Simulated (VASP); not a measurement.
## ReS: single point with PBE

The system is ReS.

```
Re S
1.0
     0.00000    2.54116    2.54116
     2.54116    0.00000    2.54116
     2.54116    2.54116    0.00000
Re S
1 1
Direct
  0.00000 0.00000 0.00000
  0.50000 0.50000 0.50000
```

```
Program                : VASP 6.6.1
Task                   : single point
Functional             : PBE
Potentials or basis    : VASP PAW PBE potentials, release 64 (Re, S)
Cutoff                 : 600 eV
k mesh                 : 14 × 14 × 14
Occupations            : gaussian, width 0.1 eV
Spin                   : no spin polarisation
Dipole correction      : no
Further INCAR settings : ALGO = Normal; EDIFF = 1e-06; NBANDS = 14
```

```
Pressure               : -14.4 GPa
Band gap on the k mesh : zero (an odd number of electrons rules out a gap without spin polarisation)
```

Levels at points of the mesh, in eV from the Fermi level:
| k point | band 3 | band 4 | band 5 | band 6 | band 7 | band 8 | band 9 | band 10 |
| --- | --- | --- | --- | --- | --- | --- | --- | --- |
| (0.00, 0.00, 0.00) | -2.89 | -2.89 | -2.37 | -2.37 | -2.37 | -2.05 | -2.05 | 1.67 |
| (0.50, 0.00, 0.00) | -6.10 | -6.10 | -0.23 | -0.23 | 0.21 | 2.54 | 4.54 | 4.54 |
| (0.50, 0.50, 0.00) | -4.30 | -4.30 | -4.03 | -1.11 | 0.32 | 0.43 | 0.43 | 1.88 |

Run time: 68 s on 1 thread of Intel Xeon 8481C, on a shared host, peak memory 0.21 GiB.

Caveat: the cell stands under tension; spin-orbit coupling is left out, which moves the levels of the heavy elements; an odd number of electrons without spin polarisation forces a metal; a magnetic or distorted state may lie lower.
